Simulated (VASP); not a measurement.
# Pt in VASP: further runs

Pt is run at these levels: PBEsol; tasks: single point.

Everything below comes from runs of VASP 6.6.1. Logs are shortened: lines on timing, memory, paths and dates and some standing lists are left out, and cuts for length are marked.

## Step 1: The cell of the first run

Symmetry: Im-3m, No. 229, cubic system. The conventional cell has a = 3.121 Å, b = 3.121 Å, c = 3.121 Å, α = 90.00°, β = 90.00°, γ = 90.00°. Pt (site symmetry m-3m) has 14 Pt at 2.70 to 3.12 Å within 3.6 Å.

This isn't the form of Pt at room conditions, which is fcc.

## Step 2: Single point, PBEsol (strain -0.015 along x and y, -0.015 along z)

Contents of INCAR:

```
SYSTEM = Pt
PREC = Accurate
ENCUT = 500
EDIFF = 1E-6
ISMEAR = 0
SIGMA = 0.15
LREAL = .False.
LASPH = .True.
NELM = 120
ALGO = Normal
ISIF = 2
LWAVE = .False.
LCHARG = .True.
GGA = PS
LELF = .True.
LVHAR = .True.
NBANDS = 11
GGA_COMPAT = .False.
```

Contents of KPOINTS:

```
Automatic mesh
0
Gamma
  22 22 22
  0 0 0
```

Contents of POSCAR:

```
Pt
1.0
   -1.5604567000      1.5604567000      1.5604567000
    1.5604567000     -1.5604567000      1.5604567000
    1.5604567000      1.5604567000     -1.5604567000
Pt
1
Direct
    0.0000000000      0.0000000000      0.0000000000
```

Potentials or basis: VASP PAW PBE potentials, release 64 (Pt).

The run is started by

```bash
$ cat potpaw_PBE.64/Pt/POTCAR > POTCAR
$ mpirun -np 1 vasp_std > vasp.out
```

OUTCAR:

```text
SYSTEM = Pt
   PREC = Accurate
   ENCUT = 500
   EDIFF = 1E-6
   ISMEAR = 0
   LREAL = .False.
   LASPH = .True.
   NELM = 120
   ISIF = 2
   GGA = PS

 ion  position               nearest neighbor table
   1  0.000  0.000  0.000-

  LATTYP: Found a body centered cubic cell.
 ALAT       =     3.1209134000

  Lattice vectors:

 A1 = (  -1.5604567000,   1.5604567000,   1.5604567000)
 A2 = (   1.5604567000,  -1.5604567000,   1.5604567000)
 A3 = (   1.5604567000,   1.5604567000,  -1.5604567000)

Analysis of symmetry for initial positions (statically):
=====================================================================
 Subroutine PRICEL returns:
 Original cell was already a primitive cell.

 Routine SETGRP: Setting up the symmetry group for a
 body centered cubic supercell.

 Subroutine GETGRP returns: Found 48 space group operations
 (whereof 48 operations were pure point group operations)
 out of a pool of 48 trial point group operations.

The static configuration has the point symmetry O_h .

Analysis of symmetry for dynamics (positions and initial velocities):
=====================================================================
 Subroutine PRICEL returns:
 Original cell was already a primitive cell.

 Routine SETGRP: Setting up the symmetry group for a
 body centered cubic supercell.

 Subroutine GETGRP returns: Found 48 space group operations
 (whereof 48 operations were pure point group operations)
 out of a pool of 48 trial point group operations.

The dynamic configuration has the point symmetry O_h .

 Subroutine INISYM returns: Found 48 space group operations
 (whereof 48 operations are pure point group operations),
 and found     1 'primitive' translations

----------------------------------------------------------------------------------------

                                     Primitive cell

  volume of cell :      15.1990

  direct lattice vectors                    reciprocal lattice vectors
    -1.560456700  1.560456700  1.560456700     0.000000000  0.320419016  0.320419016
     1.560456700 -1.560456700  1.560456700     0.320419016  0.000000000  0.320419016
     1.560456700  1.560456700 -1.560456700     0.320419016  0.320419016  0.000000000

  length of vectors
     2.702790287  2.702790287  2.702790287     0.453140918  0.453140918  0.453140918

  position of ions in fractional coordinates (direct lattice)
     0.000000000  0.000000000  0.000000000

  ion indices of the primitive-cell ions
   primitive index   ion index
                 1           1

----------------------------------------------------------------------------------------

 KPOINTS: Automatic mesh

Automatic generation of k-mesh.
 Grid dimensions read from file:
 generate k-points for:   22   22   22

 Generating k-lattice:

  Cartesian coordinates                     Fractional coordinates (reciprocal lattice)
     0.000000000  0.014564501  0.014564501     0.045454545  0.000000000  0.000000000
     0.014564501  0.000000000  0.014564501     0.000000000  0.045454545  0.000000000
     0.014564501  0.014564501  0.000000000     0.000000000  0.000000000  0.045454545

  Length of vectors
     0.020597314  0.020597314  0.020597314

  Shift w.r.t. Gamma in fractional coordinates (k-lattice)
     0.000000000  0.000000000  0.000000000

 Subroutine IBZKPT returns following result:
 ===========================================

 Found    328 irreducible k-points:

 Following reciprocal coordinates:
            Coordinates               Weight
  0.000000  0.000000  0.000000      1.000000
  0.045455  0.000000  0.000000     12.000000
  0.090909  0.000000  0.000000     12.000000
  0.136364  0.000000  0.000000     12.000000
  0.181818  0.000000  0.000000     12.000000
  0.227273  0.000000  0.000000     12.000000
[... 16 lines left out ...]
  0.090909  0.090909  0.000000     24.000000
  0.136364  0.090909 -0.000000     48.000000
 [... further k-points ...]
   k-points           NKPTS =    328   k-points in BZ     NKDIM =    328   number of bands    NBANDS=     11
   number of dos      NEDOS =    301   number of ions     NIONS =      1
   total plane-waves  NPLWV =   8000
   dimension x,y,z NGX =    20 NGY =   20 NGZ =   20
   dimension x,y,z NGXF=    40 NGYF=   40 NGZF=   40
   ions per type =               1
   NGX,Y,Z   is equivalent  to a cutoff of  12.30, 12.30, 12.30 a.u.
   NGXF,Y,Z  is equivalent  to a cutoff of  24.60, 24.60, 24.60 a.u.
 SYSTEM =  Pt
   PREC   = accura    normal or accurate (medium, high low for compatibility)
   ISTART =      0    job   : 0-new  1-cont  2-samecut
   ICHARG =      2    charge: 1-file 2-atom 10-const
   ISPIN  =      1    spin polarized calculation?
   LNONCOLLINEAR =      F non collinear calculations
   LSORBIT =      F    spin-orbit coupling
   LASPH  =      T    aspherical Exc in radial PAW
   ENCUT  =  500.0 eV  36.75 Ry    6.06 a.u.   4.93  4.93  4.93*2*pi/ulx,y,z
   NELM   =    120;   NELMIN=  2; NELMDL= -5     # of ELM steps
   EDIFF  = 0.1E-05   stopping-criterion for ELM
   LREAL  =      F    real-space projection
   EDIFFG = 0.1E-04   stopping-criterion for IOM
   NSW    =      0    number of steps for IOM
   IBRION =     -1    ionic relax: 0-MD 1-quasi-New 2-CG
   NFREE  =      0    steps in history (QN), initial steepest desc. (CG)
   ISIF   =      2    stress and relaxation
   ISYM   =      2    0-nonsym 1-usesym 2-fastsym
   POTIM  = 0.5000    time-step for ionic-motion
   TEBEG  =    0.0;   TEEND  =   0.0 temperature during run
   PSTRESS=    0.0 pullay stress
   NELECT =      10.0000    total number of electrons
   NUPDOWN=      -1.0000    fix difference up-down
   EMIN   =  10.00;   EMAX   =-10.00  energy-range for DOS
   EFERMI =   0.00;   METHOD = LEGACY
   ISMEAR =     0;   SIGMA  =   0.15  broadening in eV -4-tet -1-fermi 0-gaus
   EFERMI_NEDOS =   21; number of points for ismear=-14 and -15
   IALGO  =     38    algorithm
   IMIX   =      4    mixing-type and parameters
     AMIX     =   0.40;   BMIX     =  1.00
     AMIX_MAG =   1.60;   BMIX_MAG =  1.00
  volume/ion in A,a.u.               =      15.20       102.57
  Fermi-wavevector in a.u.,A,eV,Ry     =   1.423868  2.690721 27.584459  2.027401
  Thomas-Fermi vector in A             =   2.544420
   LORBIT       =      0    0 simple, 1 ext, 2 COOP (PROOUT), +10 PAW based schemes
   GGA     = PS    functional components
   LHFCALC =     F    Hartree Fock is set to
   AEXX    =    0.0000 exact exchange contribution
   IVDW    =     0    specifies the selected vdW correction
   LEPSILON=     F    determine dielectric tensor
   LRPA    =     F    only Hartree local field effects (RPA)
 non-spin polarized calculation
 Gauss-broadening in eV      SIGMA  =   0.15
  energy-cutoff  :      500.00
  volume of cell :       15.20
 maximum number of plane-waves:       399
   NGX =  9   NGY =  9   NGZ =  9

 number of electron      10.0000000 magnetization

 number of electron       9.9999997 magnetization

 Free energy of the ion-electron system (eV)
  ---------------------------------------------------
  ext. energy  EPLUGINS =         0.00000000
  ---------------------------------------------------
  free energy    TOTEN  =        -6.85536119 eV

  energy without entropy =       -6.84290933  energy(sigma->0) =       -6.84913526

 E-fermi :  10.6992     XC(G=0): -13.5750

 val. band max:       10.6941763466   @ k =  -0.3636   0.4091   0.0909
 cond. band min:      10.7042054220   @ k =  -0.3636   0.4545   0.0909
 fundamental gap:      0.0100290754
 Fermi energy:        10.6992248735

 k-point     1 :       0.0000    0.0000    0.0000
  band No.  band energies     occupation
      1       0.7509      2.00000
      2       7.0223      2.00000
      3       7.0223      2.00000
      4       7.0223      2.00000
      5       9.6805      2.00000
      6       9.6805      2.00000
      7      27.7941      0.00000
      8      27.7941      0.00000
      9      27.7941      0.00000
     10      38.2936      0.00000
     11      38.2936      0.00000

 k-point     2 :       0.0455    0.0000    0.0000
  band No.  band energies     occupation
      1       0.8387      2.00000
      2       6.9865      2.00000
      3       7.0222      2.00000
      4       7.0938      2.00000
      5       9.6322      2.00000
      6       9.6828      2.00000
      7      27.8409      0.00000
      8      27.8824      0.00000
      9      27.9254      0.00000
     10      36.8146      0.00000
     11      37.3798      0.00000

 k-point     3 :       0.0909    0.0000    0.0000
  band No.  band energies     occupation
      1       1.0972      2.00000
      2       6.8834      2.00000
      3       7.0180      2.00000
      4       7.3062      2.00000
      5       9.5073      2.00000
      6       9.6904      2.00000
      7      27.9444      0.00000
      8      28.0786      0.00000
      9      28.3128      0.00000
     10      35.3032      0.00000
     11      35.8897      0.00000

 k-point     4 :       0.1364    0.0000    0.0000
  band No.  band energies     occupation
      1       1.5103      2.00000
      2       6.7252      2.00000
      3       7.0016      2.00000
      4       7.6529      2.00000
      5       9.3576      2.00000
      6       9.7057      2.00000
      7      27.9826      0.00000
      8      28.1428      0.00000
      9      28.9384      0.00000
     10      34.1908      0.00000
     11      34.4560      0.00000

 k-point     5 :       0.1818    0.0000    0.0000
  band No.  band energies     occupation
      1       2.0445      2.00000
      2       6.5291      2.00000
      3       6.9779      2.00000
      4       8.1226      2.00000
      5       9.2441      2.00000
      6       9.7314      2.00000
      7      27.6467      0.00000
      8      27.7650      0.00000
      9      29.7741      0.00000
     10      33.6044      0.00000
     11      33.6944      0.00000
[... 211 lines left out ...]
 k-point    21 :       0.4091    0.0455    0.0000
  band No.  band energies     occupation
      1       3.8253      2.00000
      2       5.5796      2.00000
      3       9.1932      2.00000
      4       9.6945      2.00000
      5      10.2955      1.99986
      6      11.8147      0.00000
      7      18.4240      0.00000
      8      24.2570      0.00000
      9      27.2024      0.00000
     10      35.0464      0.00000
     11      35.6640      0.00000

 k-point    22 :       0.4545    0.0455    0.0000
  band No.  band energies     occupation
      1       3.8098      2.00000
      2       5.5273      2.00000
      3       9.4503      2.00000
      4       9.7523      2.00000
      5      10.6661      1.24532
      6      12.2021      0.00000
      7      17.4343      0.00000
      8      24.0316      0.00000
      9      26.7185      0.00000
     10      34.9373      0.00000
     11      36.0986      0.00000

 k-point    23 :       0.0909    0.0909    0.0000
  band No.  band energies     occupation
      1       1.7518      2.00000
      2       6.7254      2.00000
      3       6.8472      2.00000
      4       7.9162      2.00000
      5       9.2487      2.00000
      6       9.7538      2.00000
      7      27.9737      0.00000
      8      28.4083      0.00000
      9      28.8604      0.00000
     10      32.9980      0.00000
     11      34.7122      0.00000

 k-point    24 :       0.1364    0.0909   -0.0000
  band No.  band energies     occupation
      1       2.2765      2.00000
      2       6.5581      2.00000
      3       6.7684      2.00000
      4       8.4224      2.00000
      5       9.1284      2.00000
      6       9.8093      2.00000
      7      27.6707      0.00000
      8      27.8311      0.00000
      9      29.4491      0.00000
     10      32.1101      0.00000
     11      33.9298      0.00000

 [... further k-points ...]

------------------------ aborting loop because EDIFF is reached ----------------------------------------

  FORCE on cell =-STRESS in cart. coord.  units (eV):
  Direction    XX          YY          ZZ          XY          YZ          ZX
  --------------------------------------------------------------------------------------
  -------------------------------------------------------------------------------------
  Total       -0.0168609     -0.0168609     -0.0168609     -0.0000000      0.0000000      0.0000000
  in kB       -1.7773587     -1.7773587     -1.7773587     -0.0000000      0.0000000      0.0000000
  external PRESSURE =      -1.7773587 kB  Pullay stress =       0.0000000 kB

 VOLUME and BASIS-vectors are now :
 -----------------------------------------------------------------------------
  energy-cutoff  :      500.00
  volume of cell :       15.20
      direct lattice vectors                 reciprocal lattice vectors
    -1.560456700  1.560456700  1.560456700     0.000000000  0.320419016  0.320419016
     1.560456700 -1.560456700  1.560456700     0.320419016  0.000000000  0.320419016
     1.560456700  1.560456700 -1.560456700     0.320419016  0.320419016  0.000000000

 POSITION                                       TOTAL-FORCE (eV/Angst)
 -----------------------------------------------------------------------------------
      0.00000      0.00000      0.00000        -0.000000      0.000000     -0.000000
 -----------------------------------------------------------------------------------
    total drift:                                0.000000     -0.000000      0.000000

  FREE ENERGIE OF THE ION-ELECTRON SYSTEM (eV)
  ---------------------------------------------------
  free  energy   TOTEN  =        -6.8553611904 eV

  energy  without entropy=       -6.8429093322  energy(sigma->0) =       -6.84913526
```

Run time: 40 s. Hardware: 1 thread of Intel Xeon 8481C, shared host; peak memory 0.16 GiB.

What came out:

| Item | Value |
| --- | --- |
| Free energy | -6.8554 eV |
| Pressure | -0.2 GPa |
| Band gap on the k mesh | zero (bands 5 and 6 overlap by 2.30 eV) |

Caveat: the cell differs from its parent crystal (strain -0.015 along x and y, -0.015 along z); the PAW data sets were made with another functional, which shifts forces and pressure a little; spin-orbit coupling is left out, which moves the levels of the heavy elements.

## Step 3: Single point, PBEsol (strain +0.015 along x and y, -0.015 along z)

Contents of INCAR:

```
PREC     = Accurate       # precision mode
ENCUT    = 500            # plane-wave cutoff, eV
EDIFF    = 1E-6           # SCF threshold, eV
ISMEAR   = 0              # smearing method
SIGMA    = 0.15           # smearing width, eV
LREAL    = F              # projectors in reciprocal space
LASPH    = T              # aspherical terms in the spheres
NELM     = 120            # most SCF steps
ALGO     = Normal         # electronic algorithm
ISIF     = 2              # what is computed and relaxed
LWAVE    = F              # write WAVECAR
LCHARG   = T              # write CHGCAR
GGA      = PS             # functional
LELF     = T              # ELF
LVHAR    = T            
NBANDS   = 11             # bands
GGA_COMPAT= F
```

Contents of KPOINTS:

```
Automatic mesh
0
Gamma
  22 22 22
```

Contents of POSCAR:

```
Pt
1.0
   -1.6079833000      1.6079833000      1.5604567000
    1.6079833000     -1.6079833000      1.5604567000
    1.6079833000      1.6079833000     -1.5604567000
Pt
1
Direct
    0.0000000000      0.0000000000      0.0000000000
```

Potentials or basis: VASP PAW PBE potentials, release 64 (Pt).

The run is started by

```bash
$ cat potpaw_PBE.64/Pt/POTCAR > POTCAR
$ mpirun -np 1 vasp_std > vasp.out
```

OUTCAR:

```text
PREC = Accurate
   ENCUT = 500
   EDIFF = 1E-6
   ISMEAR = 0
   LREAL = F
   LASPH = T
   NELM = 120
   ISIF = 2
   GGA = PS

 ion  position               nearest neighbor table
   1  0.000  0.000  0.000-

  LATTYP: Found a body centered tetragonal cell.
 ALAT       =     3.2159666000
 C/A-ratio  =     0.9704433498

  Lattice vectors:

 A1 = (  -1.6079833000,   1.6079833000,   1.5604567000)
 A2 = (   1.6079833000,  -1.6079833000,   1.5604567000)
[... 515 lines left out ...]
     11      33.6782      0.00000

 [... further k-points ...]

------------------------ aborting loop because EDIFF is reached ----------------------------------------

  FORCE on cell =-STRESS in cart. coord.  units (eV):
  Direction    XX          YY          ZZ          XY          YZ          ZX
  --------------------------------------------------------------------------------------
  -------------------------------------------------------------------------------------
  Total       -1.3469205     -1.3469205     -1.6435515      0.0000000     -0.0000000      0.0000000
  in kB     -133.7142672   -133.7142672   -163.1620408      0.0000000     -0.0000000      0.0000000
  external PRESSURE =    -143.5301917 kB  Pullay stress =       0.0000000 kB

 VOLUME and BASIS-vectors are now :
 -----------------------------------------------------------------------------
  energy-cutoff  :      500.00
  volume of cell :       16.14
      direct lattice vectors                 reciprocal lattice vectors
    -1.607983300  1.607983300  1.560456700     0.000000000  0.310948503  0.320419016
     1.607983300 -1.607983300  1.560456700     0.310948503  0.000000000  0.320419016
     1.607983300  1.607983300 -1.560456700     0.310948503  0.310948503  0.000000000

 POSITION                                       TOTAL-FORCE (eV/Angst)
 -----------------------------------------------------------------------------------
      0.00000      0.00000      0.00000        -0.000000     -0.000000      0.000000
 -----------------------------------------------------------------------------------
    total drift:                                0.000000     -0.000000      0.000000

  FREE ENERGIE OF THE ION-ELECTRON SYSTEM (eV)
  ---------------------------------------------------
  free  energy   TOTEN  =        -6.8137625566 eV

  energy  without entropy=       -6.8003364507  energy(sigma->0) =       -6.80704950
```

stdout:

```text
POSCAR found type information on POSCAR Pt
 POSCAR found :  1 types and       1 ions
 scaLAPACK will be used
 -----------------------------------------------------------------------------
|                                                                             |
|                                                                             |
|     You enforced a specific xc type in the INCAR file but a different       |
|     I HOPE YOU KNOW WHAT YOU ARE DOING!                                     |
|                                                                             |
 -----------------------------------------------------------------------------

 LDA part: xc-table for (Slater+PW92), standard interpolation
 POSCAR, INCAR and KPOINTS ok, starting setup
 FFT: planning ... GRIDC
 FFT: planning ... GRID_SOFT
 FFT: planning ... GRID
 WAVECAR not read
 entering main loop
```

It took 52 s on 1 thread of Intel Xeon 8481C, shared host; peak memory 0.25 GiB.

Results:

```
Free energy            : -6.8138 eV
Pressure               : -14.4 GPa
Band gap on the k mesh : zero (bands 5 and 6 overlap by 2.06 eV)
```

Caveat: the cell differs from its parent crystal (strain +0.015 along x and y, -0.015 along z); the cell stands under tension; the PAW data sets were made with another functional, which shifts forces and pressure a little; spin-orbit coupling is left out, which moves the levels of the heavy elements.
